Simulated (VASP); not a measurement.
A run of VASP 6.6.1:

Contents of INCAR:

```
ALGO = Normal ; EDIFF = 1E-6
ENCUT = 400 ; GGA_COMPAT = False
ISIF = 2 ; ISMEAR = -1
LASPH = True ; LCHARG = True
LELF = True ; LREAL = False
LVHAR = True ; LWAVE = False
NBANDS = 30 ; NELM = 120
NELMDL = -8 ; PREC = Accurate
SIGMA = 0.05
```

The input KPOINTS:

```
k-points
0
Gamma
  3 3 1
```

File POSCAR:

```
Al
1.0
    5.7275650000      0.0000000000      0.0000000000
    2.8637820000      4.9602170000      0.0000000000
    0.0000000000      0.0000000000     16.6765370000
Al
12
Direct
    0.1666684945      0.1666660955      0.0599644878
    0.6666715499      0.1666660955      0.0599644878
    0.1666709227      0.6666643818      0.0599644878
    0.6666739781      0.6666643818      0.0599644878
   -0.0092329262     -0.3079905577      0.2315828520
    0.4804107173     -0.2591620488      0.2126400703
   -0.0242180767      0.1448122129      0.1982066181
    0.4645522966      0.2525494348      0.1952023972
    0.1380865021     -0.0505623040      0.3751078536
    0.6903187030     -0.1012455705      0.3694172237
    0.1217494026      0.4027444767      0.3683078807
    0.5649562701      0.4554034632      0.3782320034
```

Potentials or basis: VASP PAW LDA potentials, release 64 (Al).

Launch:

```sh
$ cat potpaw_LDA.64/Al/POTCAR > POTCAR
$ mpirun -np 1 vasp_std > vasp.out
```

Hardware: 1 thread of Intel(R) Xeon(R) Processor (Emerald Rapids) (shared host).

**Question.** How long does it take, and how much memory?

**Answer.** It took 97 s on 1 thread of Intel(R) Xeon(R) Processor (Emerald Rapids), on a shared host, peak memory 0.31 GiB. Counts: scf iterations 23, k points 5.
